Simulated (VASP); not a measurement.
## Bi2Te5: single point with PBE

The system is Bi2Te5.

```xyz
7
Lattice="2.2848 1.3191 13.1182 -2.2848 1.3191 13.1182 0.0000 -2.6383 13.1182" Properties=species:S:1:pos:R:3 pbc="T T T"
Bi    0.0000    0.0000   11.1807
Bi    0.0000    0.0000   28.1738
Te    0.0000    0.0000   22.5453
Te    0.0000    0.0000   16.8092
Te    0.0000    0.0000    0.0000
Te    0.0000    0.0000    5.7195
Te    0.0000    0.0000   33.6350
```

```
Program                : VASP 6.6.1
Task                   : single point
Functional             : PBE
Potentials or basis    : VASP PAW PBE potentials, release 64 (Bi_d, Te)
Cutoff                 : 500 eV
k mesh                 : 4 × 4 × 4
Occupations            : gaussian, width 0.2 eV
Spin                   : no spin polarisation
Dipole correction      : no
Further INCAR settings : ALGO = Normal; EDIFF = 1e-06; NBANDS = 39
```

```json
{
  "Pressure": "0.1 GPa",
  "Largest force": "0.018 eV/Å",
  "Band gap on the k mesh": "zero (bands 30 and 31 overlap by 1.32 eV)"
}
```

Forces in eV/Å, atoms in the order of the input:
```
Bi   0.000  0.000  0.013
Bi   0.000  0.000 -0.013
Te   0.000  0.000 -0.005
Te   0.000  0.000  0.005
Te   0.000  0.000  0.000
Te   0.000  0.000  0.018
Te   0.000  0.000 -0.018
```

Stress tensor (GPa, compression positive):
```
 0.21  0.00  0.00
 0.00  0.21  0.00
 0.00  0.00 -0.19
```

Levels at points of the mesh, in eV from the Fermi level:
| k point | band 26 | band 27 | band 28 | band 29 | band 30 | band 31 | band 32 | band 33 | band 34 | band 35 |
| --- | --- | --- | --- | --- | --- | --- | --- | --- | --- | --- |
| (0.00, 0.00, 0.00) | -1.97 | -1.95 | -1.95 | -1.28 | -0.33 | -0.33 | -0.21 | -0.01 | 0.26 | 0.26 |
| (0.50, 0.00, 0.00) | -2.34 | -2.19 | -1.95 | -0.99 | 0.04 | 0.56 | 0.63 | 1.00 | 1.12 | 2.37 |
| (0.50, 0.50, 0.00) | -2.63 | -2.51 | -1.40 | -1.02 | -0.45 | -0.29 | 1.50 | 1.64 | 2.00 | 2.05 |
| (0.50, 0.50, 0.50) | -2.17 | -1.60 | -1.60 | -1.05 | -0.77 | -0.72 | -0.72 | 0.59 | 0.83 | 0.83 |

Run time: 14 min on 1 thread of Intel Xeon 8481C (shared host), peak memory 1.5 GiB.

Caveat: the k points lie up to 0.40 Å⁻¹ apart, too coarse for converged energies and pressures of a metal; spin-orbit coupling is left out, which moves the levels of the heavy elements.
